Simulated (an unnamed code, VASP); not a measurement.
Two plane-wave programs on Al2Pt

INCAR

```
PREC     = Accurate       # precision mode
ENCUT    = 520            # plane-wave cutoff, eV
EDIFF    = 1E-7           # SCF threshold, eV
ISMEAR   = 0              # smearing method
SIGMA    = 0.1            # smearing width, eV
LREAL    = Auto         
LASPH    = True           # aspherical terms in the spheres
NELM     = 100            # most SCF steps
ALGO     = Fast           # electronic algorithm
ISIF     = 2              # what is computed and relaxed
LWAVE    = False          # write WAVECAR
LCHARG   = False          # write CHGCAR
LDIPOL   = True         
IDIPOL   = 3            
DIPOL    = 0.5 0.5 0.500
GGA      = PE             # functional
NBANDS   = 53             # bands
```

Contents of KPOINTS:

```
regular mesh
0
Gamma
  8 6 1
```

POSCAR

```
Al2Pt
1.0
    4.2047455733      0.0000000000      0.0000000000
    0.0000000000      5.9464082160      0.0000000000
    0.0000000000      0.0000000000     23.4094911465
Al Pt
10 5
Direct
    0.0000000000      0.7500000000      0.3203828718
    0.0000000000      0.2500000000      0.3203828718
    0.5000000000      0.2500000000      0.4101914359
    0.5000000000      0.7500000000      0.4101914359
    0.0000000000      0.7500000000      0.5000000000
    0.0000000000      0.2500000000      0.5000000000
    0.5000000000      0.2500000000      0.5898085641
    0.5000000000      0.7500000000      0.5898085641
    0.0000000000      0.7500000000      0.6796171282
    0.0000000000      0.2500000000      0.6796171282
    0.5000000000      0.5000000000      0.3203828718
    0.0000000000      0.0000000000      0.4101914359
    0.5000000000      0.5000000000      0.5000000000
    0.0000000000      0.0000000000      0.5898085641
    0.5000000000      0.5000000000      0.6796171282
```

Input for the unnamed code:

```yaml
crystal:
  lattice:
    - [4.2047455733, 0.0, 0.0]
    - [0.0, 5.946408216, 0.0]
    - [0.0, 0.0, 23.4094911465]
  atoms:
    - { symbol: Al, position: [0.0, 0.75, 0.3203828718] }
    - { symbol: Al, position: [0.0, 0.25, 0.3203828718] }
    - { symbol: Pt, position: [0.5, 0.5, 0.3203828718] }
    - { symbol: Al, position: [0.5, 0.25, 0.4101914359] }
    - { symbol: Al, position: [0.5, 0.75, 0.4101914359] }
    - { symbol: Pt, position: [0.0, 0.0, 0.4101914359] }
    - { symbol: Al, position: [0.0, 0.75, 0.5] }
    - { symbol: Al, position: [0.0, 0.25, 0.5] }
    - { symbol: Pt, position: [0.5, 0.5, 0.5] }
    - { symbol: Al, position: [0.5, 0.25, 0.5898085641] }
    - { symbol: Al, position: [0.5, 0.75, 0.5898085641] }
    - { symbol: Pt, position: [0.0, 0.0, 0.5898085641] }
    - { symbol: Al, position: [0.0, 0.75, 0.6796171282] }
    - { symbol: Al, position: [0.0, 0.25, 0.6796171282] }
    - { symbol: Pt, position: [0.5, 0.5, 0.6796171282] }
basis:
  ecutwfc: 420
kpoints:
  mp_grid: { grid: [8, 6, 1] }
hamiltonian:
  xc: pbe
scf:
  occupations: { method: gaussian, width: 0.1 }
output:
  forces: true
  eigenvalues: true
  write_density: true
  write_potential: true
  elf: true
  volumetric_format: npy
efield:
  axis: 3
  dipole_correction: true
  ramp_width: 0.04
```

Alike in both runs: task single point; functional PBE; k mesh 8 × 6 × 1; occupations gaussian, width 0.1 eV; no spin polarisation.

```csv
,VASP,unnamed code
version,VASP 6.6.1,unnamed code
potentials or method,"VASP PAW PBE potentials, release 64 (Al, Pt)","scalar-relativistic, plane waves, PAW"
plane-wave cutoff (eV),520,420
valence electrons in the cell,80,120
```

```tsv
	VASP	unnamed code	unnamed code less VASP
gap on the k mesh at the Fermi level (eV)	none	none	-
rms of the force components (eV/Å)	0.178	0.177	-0.0010
```

A gap of «none» marks a metal or a gap that the smearing closes. VASP's potentials hold 80 valence electrons a cell and the unnamed code's 120, so a difference there can come from the potentials and not from the codes. The unnamed code's warnings: xc potential rough in thin density.

Spin-orbit coupling is off throughout.

Time and hardware:

- unnamed code: 34 s of wall time on 4 threads of an Arm Neoverse V2, started by `dft run input.yaml --threads 4 --pin off --max-ram 10240MiB --backend cpu --events-out ev --progress --plain --runs-dir out`.

Each time is that of a single run on a host shared with other jobs, which can slow it. A time includes anything else that the run computed. The unnamed code was a development build.
